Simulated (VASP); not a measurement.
# AcP (Fm-3m) in VASP: notebook

AcP is run at these levels: PBEsol; tasks: single point.

All numbers are computed with VASP 6.6.1; they aren't measurements. Logs are shortened: lines on timing, memory, paths and dates and some standing lists are left out, and cuts for length are marked.

## 1. The cell of the first run

Symmetry: Fm-3m, No. 225, cubic system. Conventional cell: a = 6.224 Å, b = 6.224 Å, c = 6.224 Å, α = 90.00°, β = 90.00°, γ = 90.00°. Within 4.1 Å of Ac (site symmetry m-3m) lie 6 P at 3.11 Å. P (site symmetry m-3m) has 6 Ac at 3.11 Å within 4.1 Å.

## 2. Single point, PBEsol

Input file INCAR:

```
PREC = Accurate
ENCUT = 500
EDIFF = 1E-6
ISMEAR = 0
SIGMA = 0.05
LREAL = False
LASPH = True
NELM = 200
ALGO = Normal
ISIF = 2
LWAVE = False
LCHARG = False
GGA = PS
NBANDS = 15
GGA_COMPAT = False
LMAXMIX = 6
```

Input file KPOINTS:

```
regular mesh
0
Gamma
  8 8 8
```

Input file POSCAR:

```
AcP
1.0
    0.0000000000      3.1121138070      3.1121138070
    3.1121138070      0.0000000000      3.1121138070
    3.1121138070      3.1121138070      0.0000000000
Ac P
1 1
Direct
    0.5000000000      0.5000000000      0.5000000000
    0.0000000000      0.0000000000      0.0000000000
```

Potentials or basis: VASP PAW PBE potentials, release 64 (Ac, P).

Command:

```
cat potpaw_PBE.64/Ac/POTCAR potpaw_PBE.64/P/POTCAR > POTCAR
mpirun -np 1 vasp_std > vasp.out
```

OUTCAR:

```text
PREC = Accurate
   ENCUT = 500
   EDIFF = 1E-6
   ISMEAR = 0
   LREAL = False
   LASPH = True
   NELM = 200
   ISIF = 2
   GGA = PS

 ion  position               nearest neighbor table
   1  0.500  0.500  0.500-   2 3.11   2 3.11   2 3.11   2 3.11   2 3.11   2 3.11
   2  0.000  0.000  0.000-   1 3.11   1 3.11   1 3.11   1 3.11   1 3.11   1 3.11

  LATTYP: Found a face centered cubic cell.
 ALAT       =     6.2242276140

  Lattice vectors:

 A1 = (   0.0000000000,   3.1121138070,   3.1121138070)
 A2 = (   3.1121138070,   0.0000000000,   3.1121138070)
 A3 = (   3.1121138070,   3.1121138070,   0.0000000000)

Analysis of symmetry for initial positions (statically):
=====================================================================
 Subroutine PRICEL returns:
 Original cell was already a primitive cell.

 Routine SETGRP: Setting up the symmetry group for a
 face centered cubic supercell.

 Subroutine GETGRP returns: Found 48 space group operations
 (whereof 48 operations were pure point group operations)
 out of a pool of 48 trial point group operations.

The static configuration has the point symmetry O_h .

Analysis of symmetry for dynamics (positions and initial velocities):
=====================================================================
 Subroutine PRICEL returns:
 Original cell was already a primitive cell.

 Routine SETGRP: Setting up the symmetry group for a
 face centered cubic supercell.

 Subroutine GETGRP returns: Found 48 space group operations
 (whereof 48 operations were pure point group operations)
 out of a pool of 48 trial point group operations.

The dynamic configuration has the point symmetry O_h .

 Subroutine INISYM returns: Found 48 space group operations
 (whereof 48 operations are pure point group operations),
 and found     1 'primitive' translations

----------------------------------------------------------------------------------------

                                     Primitive cell

  volume of cell :      60.2832

  direct lattice vectors                    reciprocal lattice vectors
     0.000000000  3.112113807  3.112113807    -0.160662505  0.160662505  0.160662505
     3.112113807  0.000000000  3.112113807     0.160662505 -0.160662505  0.160662505
     3.112113807  3.112113807  0.000000000     0.160662505  0.160662505 -0.160662505

  length of vectors
     4.401193554  4.401193554  4.401193554     0.278275621  0.278275621  0.278275621

  position of ions in fractional coordinates (direct lattice)
     0.500000000  0.500000000  0.500000000
     0.000000000  0.000000000  0.000000000

  ion indices of the primitive-cell ions
   primitive index   ion index
                 1           1
                 2           2

----------------------------------------------------------------------------------------

 KPOINTS: regular mesh

Automatic generation of k-mesh.
 Grid dimensions read from file:
 generate k-points for:    8    8    8

 Generating k-lattice:

  Cartesian coordinates                     Fractional coordinates (reciprocal lattice)
    -0.020082813  0.020082813  0.020082813     0.125000000  0.000000000  0.000000000
     0.020082813 -0.020082813  0.020082813     0.000000000  0.125000000  0.000000000
     0.020082813  0.020082813 -0.020082813     0.000000000  0.000000000  0.125000000

  Length of vectors
     0.034784453  0.034784453  0.034784453

  Shift w.r.t. Gamma in fractional coordinates (k-lattice)
     0.000000000  0.000000000  0.000000000

 Subroutine IBZKPT returns following result:
 ===========================================

 Found     29 irreducible k-points:

 Following reciprocal coordinates:
            Coordinates               Weight
  0.000000  0.000000  0.000000      1.000000
  0.125000  0.000000  0.000000      8.000000
  0.250000  0.000000  0.000000      8.000000
  0.375000  0.000000  0.000000      8.000000
  0.500000  0.000000  0.000000      4.000000
  0.125000  0.125000  0.000000      6.000000
[... 16 lines left out ...]
  0.500000  0.250000  0.125000     48.000000
 -0.375000  0.250000  0.125000     24.000000
 [... further k-points ...]
   k-points           NKPTS =     29   k-points in BZ     NKDIM =     29   number of bands    NBANDS=     15
   number of dos      NEDOS =    301   number of ions     NIONS =      2
   total plane-waves  NPLWV =  32768
   dimension x,y,z NGX =    32 NGY =   32 NGZ =   32
   dimension x,y,z NGXF=    64 NGYF=   64 NGZF=   64
   ions per type =               1   1
   NGX,Y,Z   is equivalent  to a cutoff of  12.09, 12.09, 12.09 a.u.
   NGXF,Y,Z  is equivalent  to a cutoff of  24.17, 24.17, 24.17 a.u.
 SYSTEM =  unknown system
   PREC   = accura    normal or accurate (medium, high low for compatibility)
   ISTART =      0    job   : 0-new  1-cont  2-samecut
   ICHARG =      2    charge: 1-file 2-atom 10-const
   ISPIN  =      1    spin polarized calculation?
   LNONCOLLINEAR =      F non collinear calculations
   LSORBIT =      F    spin-orbit coupling
   LASPH  =      T    aspherical Exc in radial PAW
   ENCUT  =  500.0 eV  36.75 Ry    6.06 a.u.   8.02  8.02  8.02*2*pi/ulx,y,z
   NELM   =    200;   NELMIN=  2; NELMDL= -5     # of ELM steps
   EDIFF  = 0.1E-05   stopping-criterion for ELM
   LREAL  =      F    real-space projection
   EDIFFG = 0.1E-04   stopping-criterion for IOM
   NSW    =      0    number of steps for IOM
   IBRION =     -1    ionic relax: 0-MD 1-quasi-New 2-CG
   NFREE  =      0    steps in history (QN), initial steepest desc. (CG)
   ISIF   =      2    stress and relaxation
   ISYM   =      2    0-nonsym 1-usesym 2-fastsym
   POTIM  = 0.5000    time-step for ionic-motion
   TEBEG  =    0.0;   TEEND  =   0.0 temperature during run
   PSTRESS=    0.0 pullay stress
   NELECT =      16.0000    total number of electrons
   NUPDOWN=      -1.0000    fix difference up-down
   EMIN   =  10.00;   EMAX   =-10.00  energy-range for DOS
   EFERMI =   0.00;   METHOD = LEGACY
   ISMEAR =     0;   SIGMA  =   0.05  broadening in eV -4-tet -1-fermi 0-gaus
   EFERMI_NEDOS =   21; number of points for ismear=-14 and -15
   IALGO  =     38    algorithm
   IMIX   =      4    mixing-type and parameters
     AMIX     =   0.40;   BMIX     =  1.00
     AMIX_MAG =   1.60;   BMIX_MAG =  1.00
  volume/ion in A,a.u.               =      30.14       203.41
  Fermi-wavevector in a.u.,A,eV,Ry     =   1.052081  1.988146 15.059953  1.106875
  Thomas-Fermi vector in A             =   2.187150
   LORBIT       =      0    0 simple, 1 ext, 2 COOP (PROOUT), +10 PAW based schemes
   GGA     = PS    functional components
   LHFCALC =     F    Hartree Fock is set to
   AEXX    =    0.0000 exact exchange contribution
   IVDW    =     0    specifies the selected vdW correction
   LEPSILON=     F    determine dielectric tensor
   LRPA    =     F    only Hartree local field effects (RPA)
 non-spin polarized calculation
 Gauss-broadening in eV      SIGMA  =   0.05
  energy-cutoff  :      500.00
  volume of cell :       60.28
 maximum number of plane-waves:      1543
   NGX = 17   NGY = 17   NGZ = 17

 number of electron      15.9999999 magnetization

 Free energy of the ion-electron system (eV)
  ---------------------------------------------------
  ext. energy  EPLUGINS =         0.00000000
  ---------------------------------------------------
  free energy    TOTEN  =       -13.16815444 eV

  energy without entropy =      -13.16787463  energy(sigma->0) =      -13.16801453

 E-fermi :   5.3417     XC(G=0):  -9.8261

 val. band max:        5.2911755490   @ k =   0.5000   0.5000   0.0000
 cond. band min:       5.3711686009   @ k =   0.0000   0.0000   0.0000
 fundamental gap:      0.0799930520
 Fermi energy:         5.3417072343

 k-point     1 :       0.0000    0.0000    0.0000
  band No.  band energies     occupation
      1     -28.7686      2.00000
      2      -8.3474      2.00000
      3      -8.3474      2.00000
      4      -8.3474      2.00000
      5      -3.8513      2.00000
      6       5.3712      0.40468
      7       5.3712      0.40468
      8       5.3712      0.40468
      9       7.3032      0.00000
     10       7.3032      0.00000
     11       7.3032      0.00000
     12       8.3313      0.00000
     13       8.4142      0.00000
     14       8.4142      0.00000
     15       9.7501      0.00000

 k-point     2 :       0.1250    0.0000    0.0000
  band No.  band energies     occupation
      1     -28.7643      2.00000
      2      -8.5079      2.00000
      3      -8.3569      2.00000
      4      -8.3569      2.00000
      5      -3.5930      2.00000
      6       4.6093      2.00000
      7       4.9819      2.00000
      8       4.9819      2.00000
      9       7.3113      0.00000
     10       7.5588      0.00000
     11       7.5588      0.00000
     12       9.0150      0.00000
     13       9.0150      0.00000
     14       9.1684      0.00000
     15      10.2761      0.00000

 k-point     3 :       0.2500    0.0000    0.0000
  band No.  band energies     occupation
      1     -28.7538      2.00000
      2      -8.8455      2.00000
      3      -8.3794      2.00000
      4      -8.3794      2.00000
      5      -2.9938      2.00000
      6       3.4153      2.00000
      7       4.3463      2.00000
      8       4.3463      2.00000
      9       7.4920      0.00000
     10       8.2346      0.00000
     11       8.2346      0.00000
     12      10.2600      0.00000
     13      10.2600      0.00000
     14      10.7607      0.00000
     15      11.2595      0.00000

 k-point     4 :       0.3750    0.0000    0.0000
  band No.  band energies     occupation
      1     -28.7434      2.00000
      2      -9.1346      2.00000
      3      -8.4016      2.00000
      4      -8.4016      2.00000
      5      -2.3883      2.00000
      6       2.4804      2.00000
      7       3.8914      2.00000
      8       3.8914      2.00000
      9       8.1228      0.00000
     10       9.2414      0.00000
     11       9.2414      0.00000
     12      11.1781      0.00000
     13      11.3068      0.00000
     14      11.3080      0.00000
     15      11.5465      0.00000
[... 307 lines left out ...]
 k-point    22 :       0.3750    0.2500    0.1250
  band No.  band energies     occupation
      1     -28.7462      2.00000
      2      -8.8894      2.00000
      3      -8.5232      2.00000
      4      -8.4196      2.00000
      5      -2.8773      2.00000
      6       3.1055      2.00000
      7       4.3020      2.00000
      8       4.7644      2.00000
      9       6.8722      0.00000
     10       9.0696      0.00000
     11       9.1144      0.00000
     12       9.6495      0.00000
     13      10.5592      0.00000
     14      11.4781      0.00000
     15      11.6148      0.00000

 k-point    23 :       0.5000    0.2500    0.1250
  band No.  band energies     occupation
      1     -28.7378      2.00000
      2      -9.0287      2.00000
      3      -8.5926      2.00000
      4      -8.4584      2.00000
      5      -2.6371      2.00000
      6       2.9177      2.00000
      7       4.0339      2.00000
      8       4.4654      2.00000
      9       7.4256      0.00000
     10       9.5544      0.00000
     11       9.8564      0.00000
     12      10.1103      0.00000
     13      10.9309      0.00000
     14      11.5821      0.00000
     15      11.8174      0.00000

 k-point    24 :      -0.3750    0.2500    0.1250
  band No.  band energies     occupation
      1     -28.7343      2.00000
      2      -9.0862      2.00000
      3      -8.6092      2.00000
      4      -8.4836      2.00000
      5      -2.5435      2.00000
      6       2.8382      2.00000
      7       4.0868      2.00000
      8       4.2138      2.00000
      9       8.2299      0.00000
     10       8.5810      0.00000
     11      10.4576      0.00000
     12      10.7059      0.00000
     13      11.2081      0.00000
     14      11.4778      0.00000
     15      11.9719      0.00000

 [... further k-points ...]
[... 5 lines left out ...]
  --------------------------------------------------------------------------------------
  -------------------------------------------------------------------------------------
  Total       -0.0149014     -0.0149014     -0.0149014      0.0000000      0.0000000      0.0000000
  in kB       -0.3960431     -0.3960431     -0.3960431      0.0000000      0.0000000      0.0000000
  external PRESSURE =      -0.3960431 kB  Pullay stress =       0.0000000 kB

 VOLUME and BASIS-vectors are now :
 -----------------------------------------------------------------------------
  energy-cutoff  :      500.00
  volume of cell :       60.28
      direct lattice vectors                 reciprocal lattice vectors
     0.000000000  3.112113807  3.112113807    -0.160662505  0.160662505  0.160662505
     3.112113807  0.000000000  3.112113807     0.160662505 -0.160662505  0.160662505
     3.112113807  3.112113807  0.000000000     0.160662505  0.160662505 -0.160662505

 POSITION                                       TOTAL-FORCE (eV/Angst)
 -----------------------------------------------------------------------------------
      3.11211      3.11211      3.11211        -0.000000      0.000000      0.000000
      0.00000      0.00000      0.00000         0.000000     -0.000000     -0.000000
 -----------------------------------------------------------------------------------
    total drift:                                0.000000     -0.000000      0.000000

  FREE ENERGIE OF THE ION-ELECTRON SYSTEM (eV)
  ---------------------------------------------------
  free  energy   TOTEN  =       -13.1681544435 eV

  energy  without entropy=      -13.1678746262  energy(sigma->0) =      -13.16801453
```

It took 16 s on 1 thread of Intel Xeon Platinum 8488C (Sapphire Rapids), shared host; peak memory 0.19 GiB.

What came out:

```
Free energy            : -13.1682 eV
Pressure               : 0.0 GPa
Band gap on the k mesh : zero (bands 8 and 9 overlap by 0.08 eV)
```

Levels at points of the mesh, in eV from the Fermi level:
| k point | band 4 | band 5 | band 6 | band 7 | band 8 | band 9 | band 10 | band 11 | band 12 | band 13 |
| --- | --- | --- | --- | --- | --- | --- | --- | --- | --- | --- |
| (0.00, 0.00, 0.00) | -13.69 | -9.19 | 0.03 | 0.03 | 0.03 | 1.96 | 1.96 | 1.96 | 2.99 | 3.07 |
| (0.50, 0.00, 0.00) | -13.75 | -7.46 | -3.23 | -1.61 | -1.61 | 3.45 | 4.97 | 4.99 | 4.99 | 5.16 |
| (0.50, 0.50, 0.00) | -13.94 | -8.74 | -0.57 | -0.05 | -0.05 | -0.05 | 4.48 | 4.81 | 5.67 | 5.89 |

Caveat: the PAW data sets were made with another functional, which shifts forces and pressure a little; spin-orbit coupling is left out, which moves the levels of the heavy elements.

## 3. Single point, PBEsol (30.02 Å³/atom)

This run uses another cell than the first one, of 30.02 Å³/atom.

Input file INCAR:

```
SYSTEM = AcP
PREC = Accurate
ENCUT = 500
EDIFF = 1E-6
ISMEAR = 0
SIGMA = 0.05
LREAL = .FALSE.
LASPH = .TRUE.
NELM = 200
ALGO = Normal
ISIF = 2
LWAVE = .FALSE.
LCHARG = .FALSE.
GGA = PS
NBANDS = 15
GGA_COMPAT = .FALSE.
LMAXMIX = 6
```

Input file KPOINTS:

```
Automatic mesh
0
G
  8 8 8
  0 0 0
```

Input file POSCAR:

```
AcP
1.0
    0.0000000000      3.1079587769      3.1079587769
    3.1079587769      0.0000000000      3.1079587769
    3.1079587769      3.1079587769      0.0000000000
Ac P
1 1
Direct
    0.5000000000      0.5000000000      0.5000000000
    0.0000000000      0.0000000000      0.0000000000
```

Potentials or basis: VASP PAW PBE potentials, release 64 (Ac, P).

Command:

```
cat potpaw_PBE.64/Ac/POTCAR potpaw_PBE.64/P/POTCAR > POTCAR
mpirun -np 1 vasp_std > vasp.out
```

Run time: 16 s. Hardware: 1 thread of Intel Xeon Platinum 8488C (Sapphire Rapids), shared host; peak memory 0.19 GiB.

Results (log left out):

```yaml
Free_energy: -13.1680 eV
Pressure: 0.2 GPa
Band_gap_on_the_k_mesh: zero (bands 8 and 9 overlap by 0.08 eV)
```

Levels at points of the mesh, in eV from the Fermi level:
```csv
k point,band 4,band 5,band 6,band 7,band 8,band 9,band 10,band 11,band 12,band 13
"(0.00, 0.00, 0.00)",-13.67,-9.20,0.03,0.03,0.03,1.96,1.96,1.96,3.02,3.08
"(0.50, 0.00, 0.00)",-13.74,-7.45,-3.24,-1.62,-1.62,3.45,4.99,5.00,5.00,5.18
"(0.50, 0.50, 0.00)",-13.93,-8.75,-0.56,-0.06,-0.05,-0.05,4.49,4.84,5.69,5.90
```

Caveat: the PAW data sets were made with another functional, which shifts forces and pressure a little; spin-orbit coupling is left out, which moves the levels of the heavy elements.

## 4. Single point, PBEsol (30.13 Å³/atom)

Input file INCAR:

```
ALGO = Normal ; EDIFF = 1E-6
ENCUT = 500 ; GGA = PS
GGA_COMPAT = F ; ISIF = 2
ISMEAR = 0 ; LASPH = T
LCHARG = T ; LELF = T
LMAXMIX = 6 ; LREAL = F
LVHAR = T ; LWAVE = F
NBANDS = 15 ; NELM = 200
PREC = Accurate ; SIGMA = 0.05
```

Input file KPOINTS:

```
k-points
0
Gamma
  8 8 8
```

Input file POSCAR:

```
AcP
1.0
    0.0000000000      3.1116635987      3.1116635987
    3.1116635987      0.0000000000      3.1116635987
    3.1116635987      3.1116635987      0.0000000000
Ac P
1 1
Direct
    0.5000000000      0.5000000000      0.5000000000
    0.0000000000      0.0000000000      0.0000000000
```

Command:

```
cat potpaw_PBE.64/Ac/POTCAR potpaw_PBE.64/P/POTCAR > POTCAR
mpirun -np 1 vasp_std > vasp.out
```

It took 17 s on 1 thread of Intel Xeon Platinum 8488C (Sapphire Rapids), shared host; peak memory 0.19 GiB.

It converged, with:

- Free energy: -13.1682 eV
- Pressure: 0.0 GPa
- Band gap on the k mesh: zero (bands 8 and 9 overlap by 0.08 eV)

Levels at points of the mesh, in eV from the Fermi level:
| k point | band 6 | band 7 | band 8 | band 9 | band 10 | band 11 |
| --- | --- | --- | --- | --- | --- | --- |
| (0.00, 0.00, 0.00) | 0.03 | 0.03 | 0.03 | 1.96 | 1.96 | 1.96 |
| (0.50, 0.00, 0.00) | -3.23 | -1.61 | -1.61 | 3.45 | 4.97 | 4.99 |
| (0.50, 0.50, 0.00) | -0.57 | -0.05 | -0.05 | -0.05 | 4.48 | 4.82 |

Caveat: the PAW data sets were made with another functional, which shifts forces and pressure a little; spin-orbit coupling is left out, which moves the levels of the heavy elements.

The gap in the log of VASP goes by the Fermi energy; the results here count the filled bands.